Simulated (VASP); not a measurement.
Wanted: the native input for a VASP 6.6.1 run.

| Item | Value |
| --- | --- |
| Task | single point |
| Functional | PBE |
| Potentials or basis | VASP PAW PBE potentials, release 64 (Ru_pv, F, I) |
| Cutoff | 520 eV |
| k mesh | 12 × 12 × 1 |
| Occupations | gaussian, width 0.01 eV |
| Spin | no spin polarisation |
| Dipole correction | yes |
| Further INCAR settings | ALGO = Normal; EDIFF = 1e-06; NBANDS = 21 |

The structure of RuIF lies in POSCAR:

```
RuIF
1.0
    3.6367726231      0.0000000000      0.0000000000
   -1.8183863115      3.1495374794      0.0000000000
    0.0000000000      0.0000000000     30.0073011232
Ru F I
1 1 1
Direct
    0.3333333333      0.6666666667      0.3002047148
    0.6666666667      0.3333333333      0.3444501724
    0.6666666667      0.3333333333      0.2551261324
```

The input as run:

INCAR

```
SYSTEM = RuIF
  ALGO = Normal
  DIPOL = 0.5 0.5 0.300
  EDIFF = 1E-6
  ENCUT = 520
  GGA = PE
  IDIPOL = 3
  ISIF = 2
  ISMEAR = 0
  LASPH = .TRUE.
  LCHARG = .TRUE.
  LDIPOL = .TRUE.
  LELF = .TRUE.
  LREAL = .FALSE.
  LVACPOTAV = .TRUE.
  LVHAR = .TRUE.
  LWAVE = .FALSE.
  NBANDS = 21
  NELM = 60
  PREC = Accurate
  SIGMA = 0.01
```

KPOINTS

```
k-points
0
G
  12 12 1
  0 0 0
```

Potentials or basis: VASP PAW PBE potentials, release 64 (Ru_pv, F, I).

The run is started by

```sh
$ cat potpaw_PBE.64/Ru_pv/POTCAR potpaw_PBE.64/F/POTCAR potpaw_PBE.64/I/POTCAR > POTCAR
$ mpirun -np 1 vasp_std > vasp.out
```

It gave:

```
Largest force          : 0.190 eV/Å
Band gap on the k mesh : 0.83 eV (least direct gap 0.93 eV)
```

Caveat: spin-orbit coupling is left out, which moves the levels of the heavy elements.

Run time: 2.9 min on 1 thread of Intel(R) Xeon(R) 6975P-C (Granite Rapids), on a shared host, peak memory 0.51 GiB.
